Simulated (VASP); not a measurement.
# AlCu in VASP: notebook

AlCu is run at these levels: PBEsol; tasks: single point.

Program: VASP 6.6.1. These are calculated values, not measurements. Logs are shortened: lines on timing, memory, paths and dates and some standing lists are left out, and cuts for length are marked.

## (1) The cell of the first run

The typed cell holds 2 atoms: a = 3.011 Å, b = 3.012 Å, c = 3.034 Å, α = 90.36°, β = 89.92°, γ = 90.28°.

## (2) Single point, PBEsol (atoms moved at random and the cell strained at random)

File INCAR:

```
SYSTEM = AlCu
PREC = Accurate ; ENCUT = 520
EDIFF = 1E-6 ; ISMEAR = 0
SIGMA = 0.1 ; LREAL = .False.
LASPH = .True. ; NELM = 100
ALGO = Normal ; ISIF = 2
LWAVE = .False. ; LCHARG = .True.
GGA = PS ; LELF = .True.
LVHAR = .True. ; NBANDS = 14
```

File KPOINTS:

```
Automatic mesh
0
Gamma
  12 12 12
  0 0 0
```

File POSCAR:

```
AlCu
1.0
    3.0109378403     -0.0073139220      0.0021282314
   -0.0073139220      3.0124665699     -0.0095021035
    0.0021282314     -0.0095021035      3.0341685351
Al Cu
1 1
Direct
    0.0093444257     -0.0020950729      0.0029057461
    0.4906555743      0.5020950729      0.4970942539
```

Potentials or basis: VASP PAW PBE potentials, release 64 (Al, Cu).

On the command line:

```
> cat potpaw_PBE.64/Al/POTCAR potpaw_PBE.64/Cu/POTCAR > POTCAR
> mpirun -np 1 vasp_std > vasp.out
```

OUTCAR:

```text
SYSTEM = AlCu
   PREC = Accurate
   ENCUT = 520
   EDIFF = 1E-6
   ISMEAR = 0
   LREAL = .False.
   LASPH = .True.
   NELM = 100
   ISIF = 2
   GGA = PS

 ion  position               nearest neighbor table
   1  0.009  0.998  0.003-   2 2.57   2 2.58   2 2.58   2 2.60   2 2.63   2 2.64   2 2.64   2 2.68

   2  0.491  0.502  0.497-   1 2.57   1 2.58   1 2.58   1 2.60   1 2.63   1 2.64   1 2.64   1 2.68

  LATTYP: Found a triclinic cell.
 ALAT       =     4.2715580827
 B/A-ratio  =     0.7048827190
 C/A-ratio  =     1.5820880544
 COS(alpha) =     0.0008946940
 COS(beta)  =     0.6364780500
 COS(gamma) =     0.7038770084

  Lattice vectors:

 A1 = (   3.0088096089,   0.0021881815,  -3.0320403037)
 A2 = (   3.0109378403,  -0.0073139220,   0.0021282314)
 A3 = (   0.0030574592,  -2.9934623629,  -6.0588349667)

Analysis of symmetry for initial positions (statically):
=====================================================================
 Subroutine PRICEL returns:
 Original cell was already a primitive cell.

 Routine SETGRP: Setting up the symmetry group for a
 triclinic supercell.

 Subroutine GETGRP returns: Found  1 space group operations
 (whereof  1 operations were pure point group operations)
 out of a pool of  2 trial point group operations.

The static configuration has the point symmetry C_1 .

Analysis of symmetry for dynamics (positions and initial velocities):
=====================================================================
 Subroutine PRICEL returns:
 Original cell was already a primitive cell.

 Routine SETGRP: Setting up the symmetry group for a
 triclinic supercell.

 Subroutine GETGRP returns: Found  1 space group operations
 (whereof  1 operations were pure point group operations)
 out of a pool of  2 trial point group operations.

The dynamic configuration has the point symmetry C_1 .

 Subroutine INISYM returns: Found  1 space group operations
 (whereof  1 operations are pure point group operations),
 and found     1 'primitive' translations

----------------------------------------------------------------------------------------

                                     Primitive cell

  volume of cell :      27.5205

  direct lattice vectors                    reciprocal lattice vectors
     3.010937840 -0.007313922  0.002128231     0.332124552  0.000805633 -0.000230436
    -0.007313922  3.012466570 -0.009502103     0.000805633  0.331959125  0.001039031
     0.002128231 -0.009502103  3.034168535    -0.000230436  0.001039031  0.329582998

  length of vectors
     3.010947476  3.012490435  3.034184160     0.332125610  0.331961728  0.329584717

[... 79 lines left out ...]
   NELM   =    100;   NELMIN=  2; NELMDL= -5     # of ELM steps
   EDIFF  = 0.1E-05   stopping-criterion for ELM
   LREAL  =      F    real-space projection
[... 7 lines left out ...]
   TEBEG  =    0.0;   TEEND  =   0.0 temperature during run
   PSTRESS=    0.0 pullay stress
   NELECT =      14.0000    total number of electrons
   NUPDOWN=      -1.0000    fix difference up-down
   EMIN   =  10.00;   EMAX   =-10.00  energy-range for DOS
   EFERMI =   0.00;   METHOD = LEGACY
   ISMEAR =     0;   SIGMA  =   0.10  broadening in eV -4-tet -1-fermi 0-gaus
   EFERMI_NEDOS =   21; number of points for ismear=-14 and -15
   IALGO  =     38    algorithm
   IMIX   =      4    mixing-type and parameters
     AMIX     =   0.40;   BMIX     =  1.00
     AMIX_MAG =   1.60;   BMIX_MAG =  1.00
  volume/ion in A,a.u.               =      13.76        92.86
  Fermi-wavevector in a.u.,A,eV,Ry     =   1.306869  2.469624 23.237469  1.707906
  Thomas-Fermi vector in A             =   2.437642
   LORBIT       =      0    0 simple, 1 ext, 2 COOP (PROOUT), +10 PAW based schemes
   GGA     = PS    functional components
   LHFCALC =     F    Hartree Fock is set to
   AEXX    =    0.0000 exact exchange contribution
   IVDW    =     0    specifies the selected vdW correction
   LEPSILON=     F    determine dielectric tensor
   LRPA    =     F    only Hartree local field effects (RPA)
 non-spin polarized calculation
 Gauss-broadening in eV      SIGMA  =   0.10
  energy-cutoff  :      520.00
  volume of cell :       27.52
 maximum number of plane-waves:       754
   NGX = 11   NGY = 11   NGZ = 11

 number of electron      13.9999995 magnetization

 Free energy of the ion-electron system (eV)
  ---------------------------------------------------
  ext. energy  EPLUGINS =         0.00000000
  ---------------------------------------------------
  free energy    TOTEN  =        -8.67884322 eV

  energy without entropy =       -8.67618035  energy(sigma->0) =       -8.67751179

 E-fermi :   8.6438     XC(G=0): -11.5077

 val. band max:        8.6438458620   @ k =  -0.2500   0.4167   0.4167
 cond. band min:       8.6438545579   @ k =  -0.3333   0.3333  -0.0000
 fundamental gap:      0.0000086959
 Fermi energy:         8.6438461569

 k-point     1 :       0.0000    0.0000    0.0000
  band No.  band energies     occupation
      1      -2.6083      2.00000
      2       3.9193      2.00000
      3       3.9240      2.00000
      4       4.8827      2.00000
      5       4.8900      2.00000
      6       4.9050      2.00000
      7      12.3126      0.00000
      8      12.5355      0.00000
      9      12.5794      0.00000
     10      14.9421      0.00000
     11      15.0190      0.00000
     12      18.3706      0.00000
     13      26.7852      0.00000
     14      26.8113      0.00000
[... 377 lines left out ...]
      1      -0.3465      2.00000
      2       3.5356      2.00000
      3       4.1618      2.00000
      4       4.5234      2.00000
      5       4.5793      2.00000
      6       4.8236      2.00000
      7       6.6149      2.00000
      8      11.1992      0.00000
      9      14.9090      0.00000
     10      15.9070      0.00000
     11      17.8076      0.00000
     12      20.1032      0.00000
     13      21.2783      0.00000
     14      23.0540      0.00000

 [... further k-points ...]
[... 5 lines left out ...]
  --------------------------------------------------------------------------------------
  -------------------------------------------------------------------------------------
  Total       -1.0244351     -1.0129718     -1.0470976      0.0163031      0.0290808      0.0112377
  in kB      -59.6401007    -58.9727353    -60.9594575      0.9491282      1.6930147      0.6542325
  external PRESSURE =     -59.8574312 kB  Pullay stress =       0.0000000 kB

 VOLUME and BASIS-vectors are now :
 -----------------------------------------------------------------------------
  energy-cutoff  :      520.00
  volume of cell :       27.52
      direct lattice vectors                 reciprocal lattice vectors
     3.010937840 -0.007313922  0.002128231     0.332124552  0.000805633 -0.000230436
    -0.007313922  3.012466570 -0.009502103     0.000805633  0.331959125  0.001039031
     0.002128231 -0.009502103  3.034168535    -0.000230436  0.001039031  0.329582998

 POSITION                                       TOTAL-FORCE (eV/Angst)
 -----------------------------------------------------------------------------------
      0.02084      3.00606     -0.00065        -0.188683      0.035840     -0.057419
      1.47472      1.50423      1.50454         0.188683     -0.035840      0.057419
 -----------------------------------------------------------------------------------
    total drift:                                0.000133      0.000081     -0.000457

  FREE ENERGIE OF THE ION-ELECTRON SYSTEM (eV)
  ---------------------------------------------------
  free  energy   TOTEN  =        -8.6788432184 eV

  energy  without entropy=       -8.6761803534  energy(sigma->0) =       -8.67751179
```

stdout:

```text
POSCAR found type information on POSCAR AlCu
 POSCAR found :  2 types and       2 ions
 scaLAPACK will be used
 -----------------------------------------------------------------------------
|                                                                             |
|                                                                             |
|     You enforced a specific xc type in the INCAR file but a different       |
|     I HOPE YOU KNOW WHAT YOU ARE DOING!                                     |
|                                                                             |
 -----------------------------------------------------------------------------

 LDA part: xc-table for (Slater+PW92), standard interpolation
 POSCAR, INCAR and KPOINTS ok, starting setup
 FFT: planning ... GRIDC
 FFT: planning ... GRID_SOFT
 FFT: planning ... GRID
 WAVECAR not read
 entering main loop
```

Wall time 2.3 min (1 thread of AMD EPYC 9R45 (Zen 5), shared host); peak memory 0.4 GiB.

Results:

- Free energy: -8.6788 eV
- Pressure: -6.0 GPa
- Largest force: 0.200 eV/Å
- Band gap on the k mesh: zero (band 7 reaches 12.31 eV, above the bottom of band 8 at 7.82 eV)

Forces in eV/Å, atoms in the order of the input:
```
Al  -0.189  0.036 -0.057
Cu   0.189 -0.036  0.057
```

Stress tensor (GPa, compression positive):
```
-5.96  0.09  0.07
 0.09 -5.90  0.17
 0.07  0.17 -6.10
```

Levels at points of the mesh, in eV from the Fermi level:
| k point | band 4 | band 5 | band 6 | band 7 | band 8 | band 9 | band 10 | band 11 |
| --- | --- | --- | --- | --- | --- | --- | --- | --- |
| (0.00, 0.00, 0.00) | -3.76 | -3.75 | -3.74 | 3.67 | 3.89 | 3.94 | 6.30 | 6.38 |
| (0.50, 0.00, 0.00) | -4.19 | -4.16 | -3.71 | -3.02 | 7.25 | 7.85 | 8.07 | 8.32 |
| (0.00, 0.50, 0.00) | -4.19 | -4.16 | -3.70 | -3.03 | 7.24 | 7.89 | 8.14 | 8.28 |
| (0.50, 0.50, 0.00) | -4.08 | -3.56 | -3.51 | -3.37 | -0.75 | -0.10 | 9.86 | 12.56 |
| (0.00, 0.00, 0.50) | -4.17 | -4.16 | -3.69 | -3.07 | 7.25 | 8.07 | 8.11 | 8.41 |
| (0.50, 0.00, 0.50) | -4.06 | -3.60 | -3.56 | -3.39 | -0.81 | -0.16 | 10.02 | 12.73 |
| (0.00, 0.50, 0.50) | -4.06 | -3.61 | -3.54 | -3.39 | -0.82 | -0.16 | 10.03 | 12.65 |
| (0.50, 0.50, 0.50) | -3.37 | -3.36 | 0.77 | 0.85 | 0.87 | 1.72 | 2.17 | 2.21 |

Caveat: the cell differs from its parent crystal (atoms moved at random and the cell strained at random); the PAW data sets were made with another functional, which shifts forces and pressure a little.

(Continued in part 2 of 3.)
